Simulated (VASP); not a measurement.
# P (Cmce) in VASP: relaxation of shape and atoms at fixed volume with PBEsol+D3(BJ)

Aim: the relaxation of shape and atoms at fixed volume of P with PBEsol+D3(BJ).

All numbers are computed with VASP 6.6.1; they aren't measurements. Logs are shortened: lines on timing, memory, paths and dates and some standing lists are left out, and cuts for length are marked.

### 1 The cell of the first run

It takes space group Cmce (No. 64, orthorhombic). The conventional cell has a = 3.383 Å, b = 9.994 Å, c = 3.869 Å, α = 90.00°, β = 90.00°, γ = 90.00°. Within 3.0 Å of P (site symmetry m) lie 5 P at 2.26 to 2.92 Å.

### 2 Relaxation of shape and atoms at fixed volume, PBEsol+D3(BJ) (16.35 Å³/atom)

Contents of INCAR:

```
PREC     = Accurate       # precision mode
ENCUT    = 600            # plane-wave cutoff, eV
EDIFF    = 1E-6           # SCF threshold, eV
ISMEAR   = 0              # smearing method
SIGMA    = 0.1            # smearing width, eV
LREAL    = False          # projectors in reciprocal space
LASPH    = True           # aspherical terms in the spheres
NELM     = 60             # most SCF steps
ALGO     = Normal         # electronic algorithm
ISIF     = 4              # what is computed and relaxed
LWAVE    = False          # write WAVECAR
LCHARG   = False          # write CHGCAR
GGA      = PS             # functional
IVDW     = 12             # dispersion correction
IBRION   = 2              # ionic algorithm
NSW      = 50             # ionic steps
EDIFFG   = -0.01          # ionic threshold
```

Contents of KPOINTS:

```
regular mesh
0
Gamma
  14 14 12
```

Contents of POSCAR:

```
P
1.0
    1.6913154240     -4.9968392458      0.0000000000
    1.6913154240      4.9968392458      0.0000000000
    0.0000000000      0.0000000000      3.8686075027
P
4
Direct
    0.8888428389      0.1111571611      0.0569714210
    0.6111571611      0.3888428389      0.5569714210
    0.1111571611      0.8888428389      0.9430285790
    0.3888428389      0.6111571611      0.4430285790
```

Potentials or basis: VASP PAW PBE potentials, release 64 (P).

Run with:

```sh
> cat potpaw_PBE.64/P/POTCAR > POTCAR
> mpirun -np 1 vasp_std > vasp.out
```

OUTCAR:

```text
PREC = Accurate
   ENCUT = 600
   EDIFF = 1E-6
   ISMEAR = 0
   LREAL = False
   LASPH = True
   NELM = 60
   ISIF = 4
   GGA = PS
   IVDW = 12
   IBRION = 2
   NSW = 50
   EDIFFG = -0.01
 IVDW          = 12

 ion  position               nearest neighbor table
   1  0.889  0.111  0.057-   4 2.26   4 2.26   3 2.27   4 2.92   4 2.92
   2  0.611  0.389  0.557-   3 2.26   3 2.26   4 2.27   3 2.92   3 2.92
   3  0.111  0.889  0.943-   2 2.26   2 2.26   1 2.27   2 2.92   2 2.92
   4  0.389  0.611  0.443-   1 2.26   1 2.26   2 2.27   1 2.92   1 2.92

  LATTYP: Found a base centered orthorhombic cell.
 ALAT       =     3.3826308480
 B/A-ratio  =     2.9544100260
 C/A-ratio  =     1.1436682501

  Lattice vectors:

 A1 = (   1.6913154240,  -4.9968392458,   0.0000000000)
 A2 = (   1.6913154240,   4.9968392458,   0.0000000000)
 A3 = (   0.0000000000,   0.0000000000,   3.8686075027)

Analysis of symmetry for initial positions (statically):
=====================================================================
 Subroutine PRICEL returns:
 Original cell was already a primitive cell.

 Routine SETGRP: Setting up the symmetry group for a
 base centered orthorhombic supercell.

 Subroutine GETGRP returns: Found  8 space group operations
 (whereof  4 operations were pure point group operations)
 out of a pool of  8 trial point group operations.

The static configuration has the point symmetry C_2h.
 The point group associated with its full space group is D_2h.

Analysis of symmetry for dynamics (positions and initial velocities):
=====================================================================
 Subroutine PRICEL returns:
 Original cell was already a primitive cell.

 Routine SETGRP: Setting up the symmetry group for a
 base centered orthorhombic supercell.

 Subroutine GETGRP returns: Found  8 space group operations
 (whereof  4 operations were pure point group operations)
 out of a pool of  8 trial point group operations.

The dynamic configuration has the point symmetry C_2h.
 The point group associated with its full space group is D_2h.

 Subroutine INISYM returns: Found  8 space group operations
 (whereof  4 operations are pure point group operations),
 and found     1 'primitive' translations

----------------------------------------------------------------------------------------

                                     Primitive cell

  volume of cell :      65.3890

  direct lattice vectors                    reciprocal lattice vectors
     1.691315424 -4.996839246  0.000000000     0.295627884 -0.100063255  0.000000000
     1.691315424  4.996839246  0.000000000     0.295627884  0.100063255  0.000000000
     0.000000000  0.000000000  3.868607503     0.000000000  0.000000000  0.258490943

  length of vectors
     5.275315186  5.275315186  3.868607503     0.312103350  0.312103350  0.258490943
[... 99 lines left out ...]
   EFERMI =   0.00;   METHOD = LEGACY
   ISMEAR =     0;   SIGMA  =   0.10  broadening in eV -4-tet -1-fermi 0-gaus
   EFERMI_NEDOS =   21; number of points for ismear=-14 and -15
   IALGO  =     38    algorithm
   IMIX   =      4    mixing-type and parameters
     AMIX     =   0.40;   BMIX     =  1.00
     AMIX_MAG =   1.60;   BMIX_MAG =  1.00
  volume/ion in A,a.u.               =      16.35       110.32
  Fermi-wavevector in a.u.,A,eV,Ry     =   1.103020  2.084405 16.553562  1.216653
  Thomas-Fermi vector in A             =   2.239471
   LORBIT       =      0    0 simple, 1 ext, 2 COOP (PROOUT), +10 PAW based schemes
   GGA     = PS    functional components
   LHFCALC =     F    Hartree Fock is set to
   AEXX    =    0.0000 exact exchange contribution
   IVDW    =    12    specifies the selected vdW correction
   LEPSILON=     F    determine dielectric tensor
   LRPA    =     F    only Hartree local field effects (RPA)
 conjugate gradient relaxation of ions
 non-spin polarized calculation
 Gauss-broadening in eV      SIGMA  =   0.10
  energy-cutoff  :      600.00
  volume of cell :       65.39
 maximum number of plane-waves:      2203
   NGX = 21   NGY = 21   NGZ = 15

--------------------------------------- Ionic step        1  -------------------------------------------

 number of electron      20.0000000 magnetization

 Free energy of the ion-electron system (eV)
  ---------------------------------------------------
  ext. energy  EPLUGINS =         0.00000000
  ---------------------------------------------------
  free energy    TOTEN  =       -22.98271928 eV

  energy without entropy =      -22.98061683  energy(sigma->0) =      -22.98166805

------------------------ aborting loop because EDIFF is reached ----------------------------------------

 Edisp (eV)   -1.38076

 E8    (eV) :    -0.8187
[... 111 lines left out ...]
  FREE ENERGIE OF THE ION-ELECTRON SYSTEM (eV)
  ---------------------------------------------------
  free  energy   TOTEN  =       -24.3752619931 eV

  energy  without entropy=      -24.3732851666  energy(sigma->0) =      -24.37427358

[... ionic steps 4 to 7 ...]

--------------------------------------- Ionic step        8  -------------------------------------------

 number of electron      20.0000002 magnetization

------------------------ aborting loop because EDIFF is reached ----------------------------------------
[... 79 lines left out ...]
--------------------------------------- Ionic step       10  -------------------------------------------

 number of electron      20.0000002 magnetization

 Free energy of the ion-electron system (eV)
  ---------------------------------------------------
  ext. energy  EPLUGINS =         0.00000000
  ---------------------------------------------------
  free energy    TOTEN  =       -22.99736496 eV

  energy without entropy =      -22.99561977  energy(sigma->0) =      -22.99649237

 E-fermi :   8.2481     XC(G=0): -10.7853

 val. band max:        8.2379426046   @ k =   0.3571   0.2143   0.0000
 cond. band min:       8.2774833785   @ k =   0.5000   0.3571   0.0833
 fundamental gap:      0.0395407739
 Fermi energy:         8.2480584665

 k-point     1 :       0.0000    0.0000    0.0000
  band No.  band energies     occupation
      1      -8.0913      2.00000
      2      -4.3168      2.00000
      3      -0.4025      2.00000
      4       0.4499      2.00000
      5       2.8378      2.00000
      6       3.9128      2.00000
      7       4.5154      2.00000
      8       5.3041      2.00000
      9       5.4138      2.00000
     10       6.9759      2.00000
     11       9.4656      0.00000
     12       9.7430      0.00000
     13      10.0365      0.00000
     14      12.1944      0.00000
[... 377 lines left out ...]
      1      -5.9116      2.00000
      2      -3.9681      2.00000
      3      -2.1999      2.00000
      4      -1.6129      2.00000
      5       2.3931      2.00000
      6       3.6523      2.00000
      7       4.6649      2.00000
      8       5.7276      2.00000
      9       5.7558      2.00000
     10       6.4389      2.00000
     11       8.8477      0.00000
     12       9.2567      0.00000
     13       9.3357      0.00000
     14       9.6690      0.00000

 [... further k-points ...]

------------------------ aborting loop because EDIFF is reached ----------------------------------------

 Edisp (eV)   -1.38078

 E8    (eV) :    -0.8188
[... 27 lines left out ...]
  FREE ENERGIE OF THE ION-ELECTRON SYSTEM (eV)
  ---------------------------------------------------
  free  energy   TOTEN  =       -24.3781477535 eV

  energy  without entropy=      -24.3764025656  energy(sigma->0) =      -24.37727516

 reached required accuracy - stopping structural energy minimisation
```

OSZICAR:

```text
N       E                     dE             d eps       ncg     rms          rms(c)
DAV:   1     0.655771568152E+02    0.65577E+02   -0.94712E+03 11172   0.139E+03
DAV:   2    -0.187114885472E+02   -0.84289E+02   -0.81963E+02 14504   0.186E+02
DAV:   3    -0.230652879578E+02   -0.43538E+01   -0.42931E+01 15182   0.430E+01
DAV:   4    -0.231207426140E+02   -0.55455E-01   -0.55315E-01 13760   0.567E+00
[... 67 lines left out ...]
DAV:   1    -0.229974865312E+02   -0.11449E-03   -0.26256E-02 11358   0.921E-01    0.767E-02
DAV:   2    -0.229974376680E+02    0.48863E-04   -0.13107E-03 15246   0.265E-01    0.401E-02
DAV:   3    -0.229973655108E+02    0.72157E-04   -0.14957E-04 13940   0.755E-02    0.103E-02
DAV:   4    -0.229973649845E+02    0.52626E-06   -0.18094E-05 14598   0.296E-02    0.635E-03
DAV:   5    -0.229973649625E+02    0.21989E-07   -0.11648E-06  8714   0.738E-03
  10 F= -.24378148E+02 E0= -.24377275E+02  d E =-.230471E-03
```

Wall time 55 min (1 thread of Intel Xeon 8259CL, shared host); peak memory 0.49 GiB.

What came out:

```
Free energy                  : -24.3781 eV
Energy gained by relaxing    : 3.7 meV/atom
Ionic steps                  : 10
Pressure after relaxing      : -0.8 GPa
Largest force after relaxing : 0.004 eV/Å
Band gap on the k mesh       : zero (bands 10 and 11 overlap by 0.46 eV)
Dispersion energy per atom   : -0.345 eV
```

Forces in eV/Å, atoms in the order of the input:
```
P    0.000  0.003 -0.003
P    0.000 -0.003 -0.003
P    0.000 -0.003  0.003
P    0.000  0.003  0.003
```

The path:
```
step  energy change (eV)  largest force (eV/Å)  pressure (GPa)  volume (Å³)
   1              0.0000                0.2871           -2.92        65.39
   2             -0.0107                0.0803           -1.78        65.39
   3             -0.0118                0.0109           -1.27        65.39
   4             -0.0134                0.0102           -1.10        65.39
   5             -0.0141                0.0187           -0.92        65.39
   6             -0.0142                0.0202           -0.90        65.39
   7             -0.0143                0.0531           -0.82        65.39
   8             -0.0144                0.0249           -0.85        65.39
   9             -0.0146                0.0158           -0.83        65.39
  10             -0.0147                0.0043           -0.80        65.39
```

Final structure:
```
CELL_PARAMETERS angstrom
1.67047 -4.99243 0.00000
1.67047 4.99243 0.00000
0.00000 0.00000 3.92036
ATOMIC_POSITIONS crystal
P 0.89032 0.10968 0.06155
P 0.60968 0.39032 0.56155
P 0.10968 0.89032 0.93845
P 0.39032 0.60968 0.43845
```

Levels at points of the mesh, in eV from the Fermi level:
| k point | band 7 | band 8 | band 9 | band 10 | band 11 | band 12 | band 13 | band 14 |
| --- | --- | --- | --- | --- | --- | --- | --- | --- |
| (0.00, 0.00, 0.00) | -3.73 | -2.94 | -2.83 | -1.27 | 1.22 | 1.49 | 1.79 | 3.95 |
| (0.50, 0.00, 0.00) | -3.02 | -3.02 | -2.59 | -2.59 | 0.48 | 0.48 | 1.26 | 1.26 |
| (0.50, 0.50, 0.00) | -4.74 | -2.21 | -2.20 | -0.88 | 0.15 | 0.87 | 2.57 | 3.56 |
| (0.00, 0.00, 0.50) | -3.09 | -3.09 | -0.56 | -0.56 | 1.39 | 1.39 | 1.60 | 1.60 |
| (0.50, 0.00, 0.50) | -6.05 | -6.05 | -2.32 | -2.32 | 1.41 | 1.41 | 5.79 | 5.79 |
| (0.50, 0.50, 0.50) | -2.35 | -2.35 | -0.99 | -0.99 | 1.08 | 1.08 | 2.35 | 2.35 |

Caveat: the PAW data sets were made with another functional, which shifts forces and pressure a little.

The gap in the log of VASP goes by the Fermi energy; the results here count the filled bands.